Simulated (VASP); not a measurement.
The system is HfO2.

```
Hf O
1.0
     4.85833   -0.02950   -0.03366
    -0.02950    4.84499    0.03695
    -0.02233    0.02451    3.25098
Hf O
2 4
Direct
  0.99259 0.02081 0.04325
  0.51744 0.50008 0.51691
  0.22592 0.77950 0.43452
  0.27466 0.31005 0.98354
  0.69211 0.69841 0.01289
  0.79727 0.19115 0.50890
```

- Program: VASP 6.6.1
- Task: relaxation of cell and atoms
- Functional: PBE
- Potentials or basis: VASP PAW PBE potentials, release 64 (Hf_pv, O)
- Cutoff: 600 eV
- k mesh: 6 × 6 × 8
- Occupations: gaussian, width 0.05 eV
- Spin: no spin polarisation

At the start: pressure 3.2 GPa; volume 12.75 Å³/atom.

Problem. Where does the relaxation end?

Solution. Over 28 steps the energy falls by 129.2 meV/atom and the volume is 12.68 Å³/atom (-0.6 %); space group P1 (No. 1, to 0.1 Å) before, P4_2/mnm (No. 136, to 0.1 Å).

The path:
```csv
step,energy change (eV),largest force (eV/Å),pressure (GPa),volume (Å³)
1,0.0000,2.7088,3.23,76.51
2,-0.3532,1.9858,-4.36,79.39
3,-0.3860,1.4244,-3.32,78.72
4,-0.5909,1.0104,0.96,76.70
5,-0.5993,1.1713,2.37,76.21
6,-0.7148,0.5684,-0.35,76.46
7,-0.7152,0.5766,-0.45,76.48
8,-0.7605,0.2904,-0.30,76.17
9,-0.7628,0.2651,-0.16,76.09
10,-0.7699,0.1284,0.28,75.93
11,-0.7707,0.1742,0.53,75.85
12,-0.7724,0.0736,-0.48,76.21
13,-0.7725,0.0741,-0.38,76.17
14,-0.7733,0.0652,0.13,76.02
15,-0.7733,0.0655,0.12,76.01
16,-0.7739,0.0400,0.03,76.04
17,-0.7740,0.0286,-0.04,76.06
18,-0.7742,0.0311,0.03,76.04
19,-0.7743,0.0382,0.08,76.02
20,-0.7744,0.0321,-0.04,76.07
21,-0.7745,0.0355,-0.18,76.12
22,-0.7747,0.0317,-0.04,76.08
23,-0.7747,0.0309,0.12,76.03
24,-0.7749,0.0258,0.04,76.05
25,-0.7749,0.0380,-0.06,76.08
26,-0.7750,0.0202,0.00,76.06
27,-0.7751,0.0136,0.05,76.04
28,-0.7751,0.0086,-0.04,76.07
```

Final structure:
```
Hf O
1.0
     4.85705    0.00012    0.00179
     0.00005    4.85776   -0.00170
    -0.00009    0.00002    3.22422
Hf O
2 4
Direct
  0.99999 0.99993 0.99973
  0.49999 0.50001 0.50002
  0.19489 0.80538 0.49975
  0.30512 0.30536 0.00021
  0.69482 0.69466 0.00017
  0.80518 0.19466 0.50012
```

Run time: the PBE cell relaxation behind this (6 atoms in its input) needed 74 min (wall time) on one MPI rank of virtual AMD Turin. The command was `mpirun -np 1 vasp_std > vasp.out`. The host was shared with other jobs.
